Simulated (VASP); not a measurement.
Mg3BiSb, 15 atoms in the cell. It takes space group Cm (No. 8, monoclinic). Conventional cell: a = 7.976 Å, b = 13.798 Å, c = 7.268 Å, α = 90.00°, β = 90.04°, γ = 90.00°. Within 3.9 Å of Mg (site symmetry 1) lie 2 Sb at 2.84 Å and 2 Bi at 2.90 to 3.01 Å and 6 Mg at 3.26 to 3.83 Å. Within 3.8 Å of Mg (site symmetry m) lie 3 Sb at 2.84 to 2.94 Å and 1 Bi at 2.91 Å and 6 Mg at 3.24 to 3.74 Å. Mg (site symmetry m) has 1 Sb at 2.83 Å and 3 Bi at 2.89 to 3.00 Å and 6 Mg at 3.25 to 3.93 Å within 4.0 Å. Mg (site symmetry 1) has 2 Sb at 2.83 to 2.93 Å and 2 Bi at 2.90 Å and 6 Mg at 3.24 to 3.84 Å within 3.9 Å. Mg (site symmetry 1) has 3 Sb at 3.06 to 3.15 Å and 3 Bi at 3.08 to 3.17 Å and 6 Mg at 3.72 to 3.84 Å within 4.0 Å. Within 4.0 Å of Mg (site symmetry m) lie 3 Sb at 3.02 to 3.05 Å and 3 Bi at 3.16 to 3.21 Å and 6 Mg at 3.64 to 3.93 Å. Within 3.8 Å of Bi (site symmetry 1) lie 7 Mg at 2.89 to 3.17 Å. Within 3.8 Å of Bi (site symmetry m) lie 7 Mg at 2.90 to 3.21 Å. 

* Program: VASP 6.6.1
* Task: single point
* Functional: PBEsol
* Potentials or basis: VASP PAW PBE potentials, release 64 (Mg, Bi_d, Sb)
* Cutoff: 520 eV
* k mesh: 6 × 6 × 6
* Occupations: gaussian, width 0.01 eV
* Spin: no spin polarisation
* Dipole correction: no
* Further INCAR settings: LREAL = Auto; ALGO = Normal; EDIFF = 1e-07; NBANDS = 52

Potentials or basis: VASP PAW PBE potentials, release 64 (Mg, Bi_d, Sb).

Launch:

```bash
$ cat potpaw_PBE.64/Mg/POTCAR potpaw_PBE.64/Bi_d/POTCAR potpaw_PBE.64/Sb/POTCAR > POTCAR
$ mpirun -np 4 vasp_std > vasp.out
```

Hardware: 4 MPI ranks on Intel(R) Xeon(R) Platinum 8375C CPU @ 2.90GHz (Ice Lake), on a shared host.

Question: Estimate the wall time of this run.

Answer: Run time: 15 min on 4 MPI ranks on Intel(R) Xeon(R) Platinum 8375C CPU @ 2.90GHz (Ice Lake), on a shared host, peak memory 1 GiB a rank. Counts: scf iterations 15, k points 68.
